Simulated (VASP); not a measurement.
Write the native input for VASP 6.6.1 that does the following.

| Property | Result |
| --- | --- |
| Task | single point |
| Functional | PBE |
| Dispersion | D3(BJ) |
| Potentials or basis | VASP PAW PBE potentials, release 64 (Al, P) |
| Cutoff | 400 eV |
| k mesh | 9 × 9 × 1 |
| Occupations | gaussian, width 0.02 eV |
| Spin | no spin polarisation |
| Dipole correction | yes |
| Further INCAR settings | ALGO = Normal; EDIFF = 1e-06; NBANDS = 11; NELMDL = -8 |

The structure of AlP lies in POSCAR:

```
AlP
1.0
    3.6810000000      0.0000000000      0.0000000000
   -1.8405000000      3.1878395113      0.0000000000
    0.0000000000      0.0000000000     28.0000000000
Al P
1 1
Direct
    0.3333333333      0.6666666667      0.5000000000
    0.6666666667      0.3333333333      0.5000000000
```

The input as run:

INCAR

```
SYSTEM = AlP
ALGO = Normal ; DIPOL = 0.5 0.5 0.500
EDIFF = 1E-6 ; ENCUT = 400
GGA = PE ; GGA_COMPAT = .False.
IDIPOL = 3 ; ISIF = 2
ISMEAR = 0 ; IVDW = 12
LASPH = .True. ; LCHARG = .True.
LDIPOL = .True. ; LELF = .True.
LREAL = .False. ; LVACPOTAV = .True.
LVHAR = .True. ; LWAVE = .False.
NBANDS = 11 ; NELM = 120
NELMDL = -8 ; PREC = Accurate
SIGMA = 0.02
```

KPOINTS

```
k-points
0
Gamma
  9 9 1
  0 0 0
```

Potentials or basis: VASP PAW PBE potentials, release 64 (Al, P).

Run with:

```console
$ cat potpaw_PBE.64/Al/POTCAR potpaw_PBE.64/P/POTCAR > POTCAR
$ mpirun -np 1 vasp_std > vasp.out
```

It gave:

The band gap on the k mesh is 2.78 eV (least direct gap 2.91 eV) and the dispersion energy per atom is -0.146 eV.

Wall time 55 s on 1 thread of Intel(R) Xeon(R) Processor (Emerald Rapids), on a shared host, peak memory 0.33 GiB.
